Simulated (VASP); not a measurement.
Input of a VASP 6.6.1 run:

INCAR

```
SYSTEM = H2CIBr
GGA = PE
ISMEAR = 0
SIGMA = 0.03
LWAVE = .FALSE.
LCHARG = .FALSE.
ISIF = 0
NSW = 120
PREC = Accurate
LASPH = .TRUE.
LREAL = .FALSE.
ALGO = Normal
EDIFF = 1E-6
NELM = 120
GGA_COMPAT = .FALSE.
IBRION = 2
EDIFFG = -0.01
NELMIN = 4
ENCUT = 520
EFERMI = MIDGAP
NELMDL = -8
```

Contents of KPOINTS:

```
k-points
0
Gamma
  1 1 1
```

POSCAR

```
H2CIBr
1.0
   13.0000000000      0.0000000000      0.0000000000
    0.0000000000     11.0000000000      0.0000000000
    0.0000000000      0.0000000000     12.0000000000
Br C I H
1 1 1 2
Direct
    0.3783250000      0.4730360000      0.5310250000
    0.5264930000      0.4841650000      0.4928290000
    0.6304530000      0.4197480000      0.5936950000
    0.5399250000      0.5894680000      0.4821070000
    0.5230820000      0.4453780000      0.3995520000
```

Potentials or basis: VASP PAW PBE potentials, release 64 (Br, C, I, H).

Run with:

```console
$ cat potpaw_PBE.64/Br/POTCAR potpaw_PBE.64/C/POTCAR potpaw_PBE.64/I/POTCAR potpaw_PBE.64/H/POTCAR > POTCAR
$ mpirun -np 1 vasp_gam > vasp.out
```

Problem. Predict the gap between the frontier levels.

Solution. 3.88 eV.

Problem. Estimate the energy gained by relaxing.

Solution. 125.7 meV/atom.

Final structure:
```
Br C I H
1.0
    13.00000    0.00000    0.00000
     0.00000   11.00000    0.00000
     0.00000    0.00000   12.00000
Br C I H
1 1 1 2
Direct
  0.37891 0.47315 0.53333
  0.52067 0.49134 0.48523
  0.63297 0.41366 0.59570
  0.53701 0.58837 0.47970
  0.52872 0.44527 0.40526
```

Caveat: the cell differs from its parent crystal (atoms moved at random); spin-orbit coupling is left out, which moves the levels of the heavy elements.

Run time: the PBE relaxation behind this (5 atoms in its input) needed 18 min (wall time) on one MPI rank of Intel Xeon Platinum 8488C (Sapphire Rapids). The host was shared with other jobs.
